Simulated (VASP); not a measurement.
# SiGe in VASP: notebook

The runs below take SiGe through single point, with LDA.

Program: VASP 6.6.1. These are calculated values, not measurements. Logs are shortened: lines on timing, memory, paths and dates and some standing lists are left out, and cuts for length are marked.

## Step 1: The cell of the first run

The cell holds a slab with vacuum, 2 atoms: a = 3.781 Å, b = 3.781 Å, c = 28.000 Å, α = 90.00°, β = 90.00°, γ = 120.00°.

## Step 2: Single point, LDA

File INCAR:

```
PREC = Accurate
ENCUT = 410
EDIFF = 1E-6
ISMEAR = 0
SIGMA = 0.1
LREAL = False
LASPH = True
NELM = 120
ALGO = Normal
ISIF = 2
LWAVE = False
LCHARG = True
LDIPOL = True
IDIPOL = 3
DIPOL = 0.5 0.5 0.500
LELF = True
LVHAR = True
LVACPOTAV = True
NBANDS = 16
GGA_COMPAT = False
NELMDL = -8
```

File KPOINTS:

```
regular mesh
0
Gamma
  12 12 1
```

File POSCAR:

```
SiGe
1.0
    3.7810000000      0.0000000000      0.0000000000
   -1.8905000000      3.2744420517      0.0000000000
    0.0000000000      0.0000000000     28.0000000000
Si Ge
1 1
Direct
    0.3333333333      0.6666666667      0.5000000000
    0.6666666667      0.3333333333      0.5000000000
```

Potentials or basis: VASP PAW LDA potentials, release 64 (Si, Ge_d).

Launch:

```bash
$ cat potpaw_LDA.64/Si/POTCAR potpaw_LDA.64/Ge_d/POTCAR > POTCAR
$ mpirun -np 1 vasp_std > vasp.out
```

OUTCAR:

```text
PREC = Accurate
   ENCUT = 410
   EDIFF = 1E-6
   ISMEAR = 0
   LREAL = False
   LASPH = True
   NELM = 120
   ISIF = 2
   NELMDL = -8

 ion  position               nearest neighbor table
   1  0.333  0.667  0.500-   2 2.18   2 2.18   2 2.18
   2  0.667  0.333  0.500-   1 2.18   1 2.18   1 2.18

  LATTYP: Found a hexagonal cell.
 ALAT       =     3.7810000000
 C/A-ratio  =     7.4054482941

  Lattice vectors:

 A1 = (   3.7810000000,   0.0000000000,   0.0000000000)
 A2 = (  -1.8905000000,   3.2744420517,   0.0000000000)
 A3 = (   0.0000000000,   0.0000000000,  28.0000000000)

Analysis of symmetry for initial positions (statically):
=====================================================================
 Subroutine PRICEL returns:
 Original cell was already a primitive cell.

 Routine SETGRP: Setting up the symmetry group for a
 hexagonal supercell.

 Subroutine GETGRP returns: Found 12 space group operations
 (whereof 12 operations were pure point group operations)
 out of a pool of 24 trial point group operations.

The static configuration has the point symmetry D_3h.

Analysis of symmetry for dynamics (positions and initial velocities):
=====================================================================
 Subroutine PRICEL returns:
 Original cell was already a primitive cell.

 Routine SETGRP: Setting up the symmetry group for a
 hexagonal supercell.

 Subroutine GETGRP returns: Found 12 space group operations
 (whereof 12 operations were pure point group operations)
 out of a pool of 24 trial point group operations.

The dynamic configuration has the point symmetry D_3h.

 Subroutine INISYM returns: Found 12 space group operations
 (whereof 12 operations are pure point group operations),
 and found     1 'primitive' translations

----------------------------------------------------------------------------------------

                                     Primitive cell

  volume of cell :     346.6586

  direct lattice vectors                    reciprocal lattice vectors
     3.781000000  0.000000000  0.000000000     0.264480296  0.152697770  0.000000000
    -1.890500000  3.274442052  0.000000000     0.000000000  0.305395540  0.000000000
     0.000000000  0.000000000 28.000000000     0.000000000  0.000000000  0.035714286

  length of vectors
     3.781000000  3.781000000 28.000000000     0.305395540  0.305395540  0.035714286

  position of ions in fractional coordinates (direct lattice)
     0.333333333  0.666666667  0.500000000
     0.666666667  0.333333333  0.500000000

  ion indices of the primitive-cell ions
   primitive index   ion index
                 1           1
                 2           2

----------------------------------------------------------------------------------------

 KPOINTS: regular mesh

Automatic generation of k-mesh.
 Grid dimensions read from file:
 generate k-points for:   12   12    1

 Generating k-lattice:

  Cartesian coordinates                     Fractional coordinates (reciprocal lattice)
     0.022040025  0.012724814  0.000000000     0.083333333  0.000000000  0.000000000
     0.000000000  0.025449628  0.000000000     0.000000000  0.083333333  0.000000000
     0.000000000  0.000000000  0.035714286     0.000000000  0.000000000  1.000000000

  Length of vectors
     0.025449628  0.025449628  0.035714286

  Shift w.r.t. Gamma in fractional coordinates (k-lattice)
     0.000000000  0.000000000  0.000000000

 Subroutine IBZKPT returns following result:
 ===========================================

 Found     19 irreducible k-points:

 Following reciprocal coordinates:
            Coordinates               Weight
  0.000000  0.000000  0.000000      1.000000
  0.083333 -0.000000  0.000000      6.000000
  0.166667  0.000000  0.000000      6.000000
  0.250000  0.000000  0.000000      6.000000
  0.333333  0.000000  0.000000      6.000000
  0.416667  0.000000  0.000000      6.000000
[... 11 lines left out ...]
  0.333333  0.250000  0.000000     12.000000
  0.333333  0.333333  0.000000      2.000000
   k-points           NKPTS =     19   k-points in BZ     NKDIM =     19   number of bands    NBANDS=     16
   number of dos      NEDOS =    301   number of ions     NIONS =      2
   total plane-waves  NPLWV = 150528
   dimension x,y,z NGX =    28 NGY =   28 NGZ =  192
   dimension x,y,z NGXF=    56 NGYF=   56 NGZF=  384
   ions per type =               1   1
   NGX,Y,Z   is equivalent  to a cutoff of  12.31, 12.31, 11.40 a.u.
   NGXF,Y,Z  is equivalent  to a cutoff of  24.62, 24.62, 22.80 a.u.
 SYSTEM =  unknown system
   PREC   = accura    normal or accurate (medium, high low for compatibility)
   ISTART =      0    job   : 0-new  1-cont  2-samecut
   ICHARG =      2    charge: 1-file 2-atom 10-const
   ISPIN  =      1    spin polarized calculation?
   LNONCOLLINEAR =      F non collinear calculations
   LSORBIT =      F    spin-orbit coupling
   LASPH  =      T    aspherical Exc in radial PAW
   ENCUT  =  410.0 eV  30.13 Ry    5.49 a.u.   6.24  6.24 46.23*2*pi/ulx,y,z
   NELM   =    120;   NELMIN=  2; NELMDL= -8     # of ELM steps
   EDIFF  = 0.1E-05   stopping-criterion for ELM
   LREAL  =      F    real-space projection
   EDIFFG = 0.1E-04   stopping-criterion for IOM
   NSW    =      0    number of steps for IOM
   IBRION =     -1    ionic relax: 0-MD 1-quasi-New 2-CG
   NFREE  =      0    steps in history (QN), initial steepest desc. (CG)
   ISIF   =      2    stress and relaxation
   ISYM   =      2    0-nonsym 1-usesym 2-fastsym
   POTIM  = 0.5000    time-step for ionic-motion
   TEBEG  =    0.0;   TEEND  =   0.0 temperature during run
   PSTRESS=    0.0 pullay stress
   NELECT =      18.0000    total number of electrons
   NUPDOWN=      -1.0000    fix difference up-down
   EMIN   =  10.00;   EMAX   =-10.00  energy-range for DOS
   EFERMI =   0.00;   METHOD = LEGACY
   ISMEAR =     0;   SIGMA  =   0.10  broadening in eV -4-tet -1-fermi 0-gaus
   EFERMI_NEDOS =   21; number of points for ismear=-14 and -15
   IALGO  =     38    algorithm
   IMIX   =      4    mixing-type and parameters
     AMIX     =   0.40;   BMIX     =  1.00
     AMIX_MAG =   1.60;   BMIX_MAG =  1.00
  volume/ion in A,a.u.               =     173.33      1169.68
  Fermi-wavevector in a.u.,A,eV,Ry     =   0.610752  1.154154  5.075220  0.373018
  Thomas-Fermi vector in A             =   1.666427
   LORBIT       =      0    0 simple, 1 ext, 2 COOP (PROOUT), +10 PAW based schemes
   GGA     = CA    functional components
   LHFCALC =     F    Hartree Fock is set to
   AEXX    =    0.0000 exact exchange contribution
   IVDW    =     0    specifies the selected vdW correction
   LEPSILON=     F    determine dielectric tensor
   LRPA    =     F    only Hartree local field effects (RPA)
 non-spin polarized calculation
 Gauss-broadening in eV      SIGMA  =   0.10
  energy-cutoff  :      410.00
  volume of cell :      346.66
 maximum number of plane-waves:      6573
 NGX is ok and might be reduce to    28
   NGX = 13   NGY = 13   NGZ = 93

 number of electron      18.0000000 magnetization

 dipolmoment           0.000000      0.000000      0.000000 electrons x Angstroem

 Free energy of the ion-electron system (eV)
  ---------------------------------------------------
  ext. energy  EPLUGINS =         0.00000000
  ---------------------------------------------------
  free energy    TOTEN  =        -9.53485147 eV

  energy without entropy =       -9.53353828  energy(sigma->0) =       -9.53419488

 E-fermi :  -3.4043     XC(G=0):  -1.6645

 val. band max:       -3.4463144484   @ k =   0.3333   0.3333   0.0000
 cond. band min:      -3.3622136710   @ k =   0.3333   0.3333   0.0000
 fundamental gap:      0.0841007774
 Fermi energy:        -3.4042640599

 k-point     1 :       0.0000    0.0000    0.0000
  band No.  band energies     occupation
      1     -28.3733      2.00000
      2     -28.3733      2.00000
      3     -28.3555      2.00000
      4     -28.3049      2.00000
      5     -28.3049      2.00000
      6     -15.9078      2.00000
[... 8 lines left out ...]
     15       1.2510      0.00000
     16       1.6601      0.00000

 k-point     2 :       0.0833   -0.0000    0.0000
  band No.  band energies     occupation
      1     -28.3737      2.00000
      2     -28.3722      2.00000
      3     -28.3545      2.00000
      4     -28.3053      2.00000
      5     -28.3050      2.00000
      6     -15.8217      2.00000
[... 8 lines left out ...]
     15       1.3484      0.00000
     16       1.7561      0.00000

 k-point     3 :       0.1667    0.0000    0.0000
  band No.  band energies     occupation
      1     -28.3747      2.00000
      2     -28.3692      2.00000
      3     -28.3517      2.00000
      4     -28.3063      2.00000
      5     -28.3053      2.00000
      6     -15.5651      2.00000
[... 8 lines left out ...]
     15       1.6150      0.00000
     16       1.6410      0.00000

 k-point     4 :       0.2500    0.0000    0.0000
  band No.  band energies     occupation
      1     -28.3761      2.00000
      2     -28.3651      2.00000
      3     -28.3480      2.00000
      4     -28.3077      2.00000
      5     -28.3057      2.00000
      6     -15.1446      2.00000
[... 8 lines left out ...]
     15       2.2907      0.00000
     16       2.5272      0.00000
[... 229 lines left out ...]
 k-point    17 :       0.2500    0.2500    0.0000
  band No.  band energies     occupation
      1     -28.3732      2.00000
      2     -28.3618      2.00000
      3     -28.3416      2.00000
      4     -28.3096      2.00000
      5     -28.3074      2.00000
      6     -13.7419      2.00000
[... 8 lines left out ...]
     15       3.6573      0.00000
     16       3.8764      0.00000

 k-point    18 :       0.3333    0.2500    0.0000
  band No.  band energies     occupation
      1     -28.3721      2.00000
      2     -28.3613      2.00000
      3     -28.3409      2.00000
      4     -28.3097      2.00000
      5     -28.3080      2.00000
      6     -13.1620      2.00000
[... 8 lines left out ...]
     15       4.4650      0.00000
     16       4.5874      0.00000

 k-point    19 :       0.3333    0.3333    0.0000
  band No.  band energies     occupation
      1     -28.3704      2.00000
      2     -28.3621      2.00000
      3     -28.3408      2.00000
      4     -28.3093      2.00000
      5     -28.3086      2.00000
      6     -12.8431      2.00000
[... 8 lines left out ...]
     15       4.1732      0.00000
     16       4.5825      0.00000

------------------------ aborting loop because EDIFF is reached ----------------------------------------

 vacuum level on the upper side and lower side of the slab       (xc-potential included)        -0.134        -0.134

  FORCE on cell =-STRESS in cart. coord.  units (eV):
  Direction    XX          YY          ZZ          XY          YZ          ZX
  --------------------------------------------------------------------------------------
  -------------------------------------------------------------------------------------
  Total        3.6734351      3.6734351     -0.0554109      0.0000000      0.0000000      0.0000000
  in kB       16.9777814     16.9777814     -0.2560966      0.0000000      0.0000000      0.0000000
  external PRESSURE =      11.2331554 kB  Pullay stress =       0.0000000 kB

 VOLUME and BASIS-vectors are now :
 -----------------------------------------------------------------------------
  energy-cutoff  :      410.00
  volume of cell :      346.66
      direct lattice vectors                 reciprocal lattice vectors
     3.781000000  0.000000000  0.000000000     0.264480296  0.152697770  0.000000000
    -1.890500000  3.274442052  0.000000000     0.000000000  0.305395540  0.000000000
     0.000000000  0.000000000 28.000000000     0.000000000  0.000000000  0.035714286

 POSITION                                       TOTAL-FORCE (eV/Angst)
 -----------------------------------------------------------------------------------
     -0.00000      2.18296     14.00000         0.000000      0.000000      0.000000
      1.89050      1.09148     14.00000        -0.000000      0.000000      0.000000
 -----------------------------------------------------------------------------------
    total drift:                                0.000005     -0.000003      0.000000

  FREE ENERGIE OF THE ION-ELECTRON SYSTEM (eV)
  ---------------------------------------------------
  free  energy   TOTEN  =        -9.5348514726 eV

  energy  without entropy=       -9.5335382780  energy(sigma->0) =       -9.53419488

 vacuum level on the upper side and lower side of the slab         1.232         1.232
```

It took 2.8 min on 1 thread of Intel Xeon (Emerald Rapids), shared host; peak memory 0.33 GiB.

Results:

```yaml
Free_energy: -9.5349 eV
Band_gap_on_the_k_mesh: 0.08 eV
Ionisation_potential_of_the_upper_face: 4.68 eV
```

Caveat: semilocal functionals underestimate gaps, and a narrow one can read as zero.

## Step 3: Single point, LDA

This run uses another cell than the first one.

File INCAR:

```
SYSTEM = SiGe
PREC = Accurate
ENCUT = 410
EDIFF = 1E-6
ISMEAR = 0
SIGMA = 0.1
LREAL = .False.
LASPH = .True.
NELM = 120
ALGO = Normal
ISIF = 2
LWAVE = .False.
LCHARG = .True.
LDIPOL = .True.
IDIPOL = 3
DIPOL = 0.5 0.5 0.500
LELF = .True.
LVHAR = .True.
LVACPOTAV = .True.
NBANDS = 16
GGA_COMPAT = .False.
NELMDL = -8
```

File KPOINTS:

```
regular mesh
0
Gamma
  12 12 1
  0 0 0
```

File POSCAR:

```
SiGe
1.0
    3.8810000000      0.0000000000      0.0000000000
   -1.9405000000      3.3610445921      0.0000000000
    0.0000000000      0.0000000000     28.0000000000
Si Ge
1 1
Direct
    0.3333333333      0.6666666667      0.5000000000
    0.6666666667      0.3333333333      0.5000000000
```

Potentials or basis: VASP PAW LDA potentials, release 64 (Si, Ge_d).

Launch:

```bash
$ cat potpaw_LDA.64/Si/POTCAR potpaw_LDA.64/Ge_d/POTCAR > POTCAR
$ mpirun -np 1 vasp_std > vasp.out
```

Run time: 3 min. Hardware: 1 thread of Intel Xeon 8481C, shared host; peak memory 0.33 GiB.

The run converged. Its results:

```
Free energy            : -9.6525 eV
Band gap on the k mesh : 0.05 eV
```

Levels at points of the mesh, in eV from the valence-band top:
| k point | band 6 | band 7 | band 8 | band 9 | band 10 | band 11 | band 12 | band 13 |
| --- | --- | --- | --- | --- | --- | --- | --- | --- |
| (0.00, 0.00, 0.00) | -12.14 | -3.26 | -1.67 | -1.67 | 0.70 | 2.98 | 2.98 | 3.11 |
| (0.50, 0.00, 0.00) | -9.97 | -7.99 | -3.20 | -1.02 | 0.63 | 0.78 | 5.99 | 6.50 |

Caveat: semilocal functionals underestimate gaps, and a narrow one can read as zero.

## Step 4: Single point, LDA

This run uses another cell than the first one.

File INCAR:

```
SYSTEM = SiGe
  PREC = Accurate
  ENCUT = 410
  EDIFF = 1E-6
  ISMEAR = 0
  SIGMA = 0.1
  LREAL = .False.
  LASPH = .True.
  NELM = 120
  ALGO = Normal
  ISIF = 2
  LWAVE = .False.
  LCHARG = .False.
  LDIPOL = .True.
  IDIPOL = 3
  DIPOL = 0.5 0.5 0.500
  NBANDS = 16
  GGA_COMPAT = .False.
  NELMDL = -8
```

KPOINTS is that of step 3.

File POSCAR:

```
SiGe
1.0
    3.9800000000      0.0000000000      0.0000000000
   -1.9900000000      3.4467811071      0.0000000000
    0.0000000000      0.0000000000     28.0000000000
Si Ge
1 1
Direct
    0.3333333333      0.6666666667      0.5000000000
    0.6666666667      0.3333333333      0.5000000000
```

Launch:

```bash
$ cat potpaw_LDA.64/Si/POTCAR potpaw_LDA.64/Ge_d/POTCAR > POTCAR
$ mpirun -np 1 vasp_std > vasp.out
```

Wall time 2.5 min (1 thread of Intel Xeon (Emerald Rapids), shared host); peak memory 0.34 GiB.

Results (log left out):

```yaml
Free_energy: -9.6367 eV
Band_gap_on_the_k_mesh: zero (bands 9 and 10 overlap by 0.04 eV)
```

Levels at points of the mesh, in eV from the Fermi level:
```csv
k point,band 5,band 6,band 7,band 8,band 9,band 10,band 11,band 12,band 13,band 14
"(0.00, 0.00, 0.00)",-25.00,-11.82,-3.05,-1.73,-1.73,-0.02,2.83,2.83,3.18,4.47
"(0.50, 0.00, 0.00)",-25.00,-9.81,-7.84,-3.16,-0.96,0.45,0.78,5.91,6.40,6.85
```

## Step 5: The runs side by side

```csv
cell,gap on the mesh (eV)
"a = 3.781, b = 3.781, c = 28.000 Å, angles 90.0, 90.0, 120.0°, 2 atoms",0.08
"a = 3.881, b = 3.881, c = 28.000 Å, angles 90.0, 90.0, 120.0°, 2 atoms",0.05
"a = 3.980, b = 3.980, c = 28.000 Å, angles 90.0, 90.0, 120.0°, 2 atoms",none
```

Alike in all rows: task single point; level LDA; potentials or basis VASP PAW LDA potentials, release 64 (Si, Ge_d); no spin polarisation; k mesh 12 × 12 × 1; cutoff (eV) 410; smearing gaussian 0.1 eV.

Caveats: semilocal functionals underestimate gaps, and a narrow one can read as zero (at least some runs).

Total energies depend on the potentials used, so only differences within one code and one set of settings carry meaning.

The gap in the log of VASP goes by the Fermi energy; the results here count the filled bands.